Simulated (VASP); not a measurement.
Here is a VASP 6.6.1 calculation.

Contents of INCAR:

```
SYSTEM = NdH3
  PREC = Accurate
  ENCUT = 600
  EDIFF = 1E-7
  ISMEAR = 0
  SIGMA = 0.1
  LREAL = .FALSE.
  LASPH = .TRUE.
  NELM = 200
  ALGO = Normal
  ISIF = 3
  LWAVE = .FALSE.
  LCHARG = .FALSE.
  GGA = PE
  IBRION = 2
  NSW = 90
  EDIFFG = -0.04
  GGA_COMPAT = .FALSE.
  NELMIN = 4
  LMAXMIX = 6
```

File KPOINTS:

```
regular mesh
0
G
  4 4 4
  0 0 0
```

File POSCAR:

```
NdH3
1.0
    3.9353889900      0.0000000000      0.0000000000
    0.0000000000      3.9353889900      0.0000000000
    0.0000000000      0.0000000000      3.9353889900
Nd H
1 3
Direct
    0.0000000000      0.0000000000      0.0000000000
    0.5000000000      0.0000000000      0.0000000000
    0.0000000000      0.5000000000      0.0000000000
    0.0000000000      0.0000000000      0.5000000000
```

Potentials or basis: VASP PAW PBE potentials, release 64 (Nd, H).

Launch:

```sh
$ cat potpaw_PBE.64/Nd/POTCAR potpaw_PBE.64/H/POTCAR > POTCAR
$ mpirun -np 1 vasp_std > vasp.out
```

**Question.** What does it give for the relaxed volume?

**Answer.** 21.74 Å³/atom.

**Question.** What does it give for the relaxed cell?

**Answer.** a = 4.431 Å, b = 4.431 Å, c = 4.431 Å, α = 90.00°, β = 90.00°, γ = 90.00°.

**Question.** Estimate the band gap on the k mesh.

**Answer.** Zero (an odd number of electrons rules out a gap without spin polarisation).

**Question.** Estimate the space group after relaxing (to 0.1 Å).

**Answer.** Pm-3m (No. 221).

Final structure:
```
Nd H
1.0
     4.43067    0.00000    0.00000
     0.00000    4.43067    0.00000
     0.00000    0.00000    4.43067
Nd H
1 3
Direct
  0.00000 0.00000 0.00000
  0.50000 0.00000 0.00000
  0.00000 0.50000 0.00000
  0.00000 0.00000 0.50000
```

Caveat: the k points lie up to 0.35 Å⁻¹ apart in the final cell, too coarse for converged energies and pressures of a metal; the volume moved by over 15 % at a fixed basis, so the end points are rough; the highest band is partly filled, so the run has too few bands; spin-orbit coupling is left out, which moves the levels of the heavy elements; an odd number of electrons without spin polarisation forces a metal; a magnetic or distorted state may lie lower; semilocal functionals describe open f shells poorly, which spoils levels, moments and volumes. Spin polarisation is off, so any magnetic state and its effect on volume and gap are missing.

Timing: the PBE cell relaxation behind this (4 atoms in its input) needed 9.6 min of wall time on one MPI rank of Intel Xeon 8259CL. The host was shared with other jobs.
